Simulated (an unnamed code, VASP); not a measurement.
**CeHf3O8: VASP beside the unnamed code**

```xyz
12
Lattice="3.6620 0.0000 0.0000 0.0000 3.6620 0.0000 0.0000 0.0000 10.4231" Properties=species:S:1:pos:R:3 pbc="T T T"
Ce    1.8310    1.8310    0.0000
Hf    0.0000    0.0000    7.7475
Hf    0.0000    0.0000    2.6756
Hf    1.8310    1.8310    5.2115
O     1.8310    0.0000    9.0026
O     0.0000    1.8310    1.4205
O     1.8310    0.0000    3.9448
O     0.0000    1.8310    6.4783
O     1.8310    0.0000    1.4205
O     0.0000    1.8310    3.9448
O     1.8310    0.0000    6.4783
O     0.0000    1.8310    9.0026
```

Alike in both runs: functional PBE; k mesh 6 × 6 × 2; occupations gaussian, width 0.1 eV; no spin polarisation.

The unnamed code relaxed the structure, and its values are those at the end. VASP's run is a single point on that final structure, the one shown.

|  | VASP | unnamed code |
| --- | --- | --- |
| version | VASP 6.6.1 | unnamed code |
| potentials or method | VASP PAW PBE potentials, release 64 (Ce, Hf_pv, O) | scalar-relativistic, plane waves, PAW |
| plane-wave cutoff (eV) | 520 | 420 |
| valence electrons in the cell | 90 | 138 |

VASP gave:

| Property | Result |
| --- | --- |
| gap on the k mesh at the Fermi level (eV) | 1.76 |
| least direct gap on the mesh (eV) | 1.85 |
| pressure (GPa) | -2.5 |
| rms of the force components (eV/Å) | 0.045 |

**Question.** Which values does the unnamed code return?

**Answer.** gap on the k mesh at the Fermi level (eV): 1.75; least direct gap on the mesh (eV): 1.84; pressure (GPa): 0.0; rms of the force components (eV/Å): 0.002.

VASP's potentials hold 90 valence electrons a cell and the unnamed code's 138, so a difference there can come from the potentials and not from the codes.

Neither program's run includes spin-orbit coupling.

Cost of the runs:

|  | VASP | unnamed code |
| --- | --- | --- |
| wall time | not given | 38 s |
| run on | 1 core | 1 thread |
| processor | Intel Xeon Platinum 8488C (Sapphire Rapids) | Arm Neoverse V2 |
| launch command | `mpirun -np 1 vasp_std > vasp.out` | `dft run input.yaml --threads 1 --pin off --max-ram 2560MiB --backend cpu --events-out ev --progress --plain --runs-dir out` |

Each run was timed once on a host shared with other jobs, which can slow it. The unnamed code's time covers its whole relaxation, of 2 steps. The unnamed code was a development build. These times show the scale of the cost.
